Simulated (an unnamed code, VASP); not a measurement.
# One calculation of YSc2Pt2, two programs

```
CELL_PARAMETERS angstrom
-2.07538 2.07538 5.44530
2.07538 -2.07538 5.44530
2.07538 2.07538 -5.44530
ATOMIC_POSITIONS crystal
Y 0.00000 0.00000 0.00000
Sc 0.62600 0.62600 0.00000
Sc 0.37400 0.37400 0.00000
Pt 0.25000 0.75000 0.50000
Pt 0.75000 0.25000 0.50000
```

Alike in both runs: task single point; functional PBE; k mesh 6 × 6 × 6; occupations gaussian, width 0.1 eV; no spin polarisation.

|  | VASP | unnamed code |
| --- | --- | --- |
| version | VASP 6.6.1 | unnamed code |
| potentials or method | VASP PAW PBE potentials, release 64 (Y_sv, Sc_sv, Pt) | scalar-relativistic, plane waves, PAW |
| plane-wave cutoff (eV) | 520 | 420 |
| valence electrons in the cell | 53 | 69 |

```tsv
	VASP	unnamed code	unnamed code less VASP
gap on the k mesh at the Fermi level (eV)	none	none	-
pressure (GPa)	27.1	26.8	-0.32
traceless stress, the component that is largest in VASP (GPa)	-1.35	-1.23	+0.115
rms of the force components (eV/Å)	0.670	0.643	-0.0270
```

Atom by atom the forces differ by 0.027 eV/Å (rms over components). A gap of «none» marks a metal or a gap that the smearing closes. VASP's potentials hold 53 valence electrons a cell and the unnamed code's 69, so a difference there can come from the potentials and not from the codes.

Spin-orbit coupling is off throughout.

Run times:

|  | VASP | unnamed code |
| --- | --- | --- |
| wall time | not given | 5 s |
| run on | 1 core | 1 thread |
| processor | Intel Xeon Platinum 8488C (Sapphire Rapids) | Arm Neoverse V2 |
| launch command | `mpirun -np 1 vasp_std > vasp.out` | `dft run input.yaml --threads 1 --pin off --max-ram 2560MiB --backend cpu --events-out ev --progress --plain --runs-dir out` |

Each run was timed once on a shared host, so it is rough. A run may also have computed things that aren't shown. The unnamed code was a development build. These times show the scale of the cost.
